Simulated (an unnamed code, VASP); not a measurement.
**BaMg3F8 in VASP and in the unnamed code**

Contents of POSCAR:

```
BaMg3F8
1.0
    3.8817729919     -5.5653064110      0.0000000000
    3.8817729919      5.5653064110      0.0000000000
    0.0000000000      0.0000000000      3.3985654597
Ba F Mg
1 8 3
Direct
    0.0000000000      0.0000000000      0.0000000000
    0.3946806656      0.6053193344      0.5000000000
    0.1736241570      0.8263758430      0.5000000000
    0.8726676322      0.5980869117      0.0000000000
    0.5980869117      0.8726676322      0.0000000000
    0.4019130883      0.1273323678      0.0000000000
    0.1273323678      0.4019130883      0.0000000000
    0.8263758430      0.1736241570      0.5000000000
    0.6053193344      0.3946806656      0.5000000000
    0.5000000000      0.0000000000      0.5000000000
    0.0000000000      0.5000000000      0.5000000000
    0.5000000000      0.5000000000      0.0000000000
```

INCAR.step1

```
SYSTEM = BaMg3F8
PREC = Accurate
ENCUT = 520
ISMEAR = 0
SIGMA = 0.01
LREAL = .FALSE.
LASPH = .TRUE.
NELM = 100
NBANDS = 48
GGA = PE
ALGO = Normal
EDIFF = 1E-4
LWAVE = .TRUE.
LCHARG = .FALSE.
```

The input INCAR.step2:

```
SYSTEM = BaMg3F8
PREC = Accurate
ENCUT = 520
EDIFF = 1E-6
ISMEAR = 0
SIGMA = 0.01
LREAL = .FALSE.
LASPH = .TRUE.
NELM = 100
ALGO = Normal
ISIF = 2
LWAVE = .FALSE.
LCHARG = .FALSE.
METAGGA = R2SCAN
LMIXTAU = .TRUE.
NBANDS = 48
ISTART = 1
```

The input KPOINTS:

```
regular mesh
0
G
  4 4 8
  0 0 0
```

Input for the unnamed code:

```yaml
crystal:
  lattice:
    - [3.8817729919, -5.565306411, 0.0]
    - [3.8817729919, 5.565306411, 0.0]
    - [0.0, 0.0, 3.3985654597]
  atoms:
    - { symbol: Ba, position: [0.0, 0.0, 0.0] }
    - { symbol: F, position: [0.3946806656, 0.6053193344, 0.5] }
    - { symbol: F, position: [0.173624157, 0.826375843, 0.5] }
    - { symbol: Mg, position: [0.5, 0.0, 0.5] }
    - { symbol: F, position: [0.8726676322, 0.5980869117, 0.0] }
    - { symbol: F, position: [0.5980869117, 0.8726676322, 0.0] }
    - { symbol: Mg, position: [0.0, 0.5, 0.5] }
    - { symbol: F, position: [0.4019130883, 0.1273323678, 0.0] }
    - { symbol: F, position: [0.1273323678, 0.4019130883, 0.0] }
    - { symbol: Mg, position: [0.5, 0.5, 0.0] }
    - { symbol: F, position: [0.826375843, 0.173624157, 0.5] }
    - { symbol: F, position: [0.6053193344, 0.3946806656, 0.5] }
kpoints:
  mp_grid: { grid: [4, 4, 8] }
  band_path:
    path:
      - [0.0, 0.0, 0.0]
      - [-0.5, 0.5, 0.0]
      - [-0.3716247935, 0.6283752065, 0.0]
      - [0.3716247935, 0.3716247935, 0.0]
      - [0.0, 0.0, 0.5]
      - [0.3716247935, 0.3716247935, 0.5]
      - [-0.3716247935, 0.6283752065, 0.5]
      - [-0.5, 0.5, 0.5]
      - [0.0, 0.5, 0.0]
    npoints: 1
hamiltonian:
  xc: r2scan
scf:
  occupations: { method: fixed }
  n_extra_bands: 7
output:
  forces: true
  stress: true
  eigenvalues: true
```

Alike in both runs: task single point; functional r2SCAN; k mesh 4 × 4 × 8; no spin polarisation.

|  | VASP | unnamed code |
| --- | --- | --- |
| version | VASP 6.6.1 | unnamed code |
| potentials or method | VASP PAW PBE potentials, release 64 (Ba_sv, F, Mg) | plane waves, PAW |
| plane-wave cutoff (eV) | 520 | 500 |
| occupations | gaussian, width 0.01 eV | fixed |
| valence electrons in the cell | 72 | 96 |

The unnamed code gave:

```
gap on the k mesh at the Fermi level (eV) : 5.39
pressure (GPa)                            : 0.0
rms of the force components (eV/Å)        : 0.001
```

Task: What did VASP give for the same quantities?

Result: gap on the k mesh at the Fermi level (eV): 5.27; pressure (GPa): 0.0; rms of the force components (eV/Å): 0.053.

VASP's potentials were made for PBE, not for r2SCAN. VASP's potentials hold 72 valence electrons a cell and the unnamed code's 96, so a difference there can come from the potentials and not from the codes.

Neither program's run includes spin-orbit coupling.

Time and hardware:

|  | VASP | unnamed code |
| --- | --- | --- |
| wall time | not given | 8.7 s |
| run on | 1 core | 2 threads |
| processor | AMD EPYC 9R14 (Zen 4) | AMD EPYC 7R13 (Zen 3) |
| GPUs | none | 1 NVIDIA H100 GPU |
| launch command | `mpirun -np 1 vasp_std > vasp.out` | not recorded |

Each run was timed once on a host shared with other jobs, which can slow it. A time includes anything else that the run computed. The unnamed code was a development build. These times show the scale of the cost.
